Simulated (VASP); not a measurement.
# HfClO: single point with PBE

HfClO, a sheet with vacuum:

```
CELL_PARAMETERS angstrom
3.32385 0.00000 0.00000
-1.66192 2.87854 0.00000
0.00000 0.00000 29.00660
ATOMIC_POSITIONS crystal
Hf 0.00000 0.00000 0.28042
Cl 0.66667 0.33333 0.34208
O 0.33333 0.66667 0.24917
```

```yaml
Program: VASP 6.6.1
Task: single point
Functional: PBE
Potentials_or_basis: VASP PAW PBE potentials, release 64 (Hf_pv, Cl, O)
Cutoff: 520 eV
k_mesh: 18 × 18 × 1
Occupations: gaussian, width 0.1 eV
Spin: no spin polarisation
Dipole_correction: yes
Further_INCAR_settings: ALGO = Normal; EDIFF = 1e-06; NBANDS = 18; NELMDL = -8
```

```json
{
 "Largest force": "0.124 eV/Å",
 "Band gap on the k mesh": "zero (an odd number of electrons rules out a gap without spin polarisation)"
}
```

Forces in eV/Å, atoms in the order of the input:
```
Hf   0.000  0.000 -0.003
Cl   0.000  0.000 -0.121
O    0.000  0.000  0.124
```

Levels at points of the mesh, in eV from the Fermi level:
```tsv
k point	band 10	band 11	band 12	band 13	band 14	band 15
(0.00, 0.00, 0.00)	-4.65	-4.65	0.70	0.90	0.90	1.37
(0.50, 0.00, 0.00)	-5.30	-5.29	-0.19	2.04	2.85	2.97
```

Wall time 13 min on 1 thread of Intel(R) Xeon(R) Processor (Emerald Rapids), with other jobs on the host, peak memory 0.56 GiB.

Caveat: spin-orbit coupling is left out, which moves the levels of the heavy elements; an odd number of electrons without spin polarisation forces a metal; a magnetic or distorted state may lie lower.
